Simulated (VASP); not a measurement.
Runs of VASP 6.6.1 on Zn. The structure is that of space group Fm-3m (No. 225), or close to it. The cells are those of the table. 

```csv
task,cell,k mesh,smearing,gap on the mesh (eV),pressure (GPa),relaxed volume (Å³/atom)
single point,"a = 4.523 Å, angles 60.0°, 1 atom",6 × 6 × 6,gaussian 0.1 eV,(a),-0.5,-
relaxation of cell and atoms,"relaxed from a = 2.768 Å, angles 60.0°, 1 atom",16 × 16 × 16,gaussian 0.1 eV,none,0.0,15.19
single point,"a = 2.776 Å, angles 60.0°, 1 atom",16 × 16 × 16,gaussian 0.1 eV,none,0.4,-
relaxation of cell and atoms,"relaxed from a = 4.523 Å, angles 60.0°, 1 atom",6 × 6 × 6,gaussian 0.02 eV,none,-0.1,15.07
single point,"a = 2.768 Å, angles 60.0°, 1 atom",6 × 6 × 6,gaussian 0.02 eV,none,0.4,-
```

Alike in all rows: level PBE; potentials or basis VASP PAW PBE potentials, release 64 (Zn); no spin polarisation; cutoff (eV) 500.

Task: Estimate the missing entries.

Result: (a) 2.43.

Caveats: some runs use coarse meshes; the volume moved by over 15 % at a fixed basis, so the end points are rough (some runs).

A k mesh can miss the band edges.

A gap of «none» marks levels without a gap at the run's occupations.

Wall-clock times: PBE single point (3 runs), 3.6 to 15 s each; PBE cell relaxation (2 runs), 28 s to 2.6 min each. They ran on one MPI rank of Intel Xeon Platinum 8488C (Sapphire Rapids). Launch command: `mpirun -np 1 vasp_std > vasp.out`. The times give a sense of scale, and aren't a controlled comparison. The hosts were shared, so the times are rough.
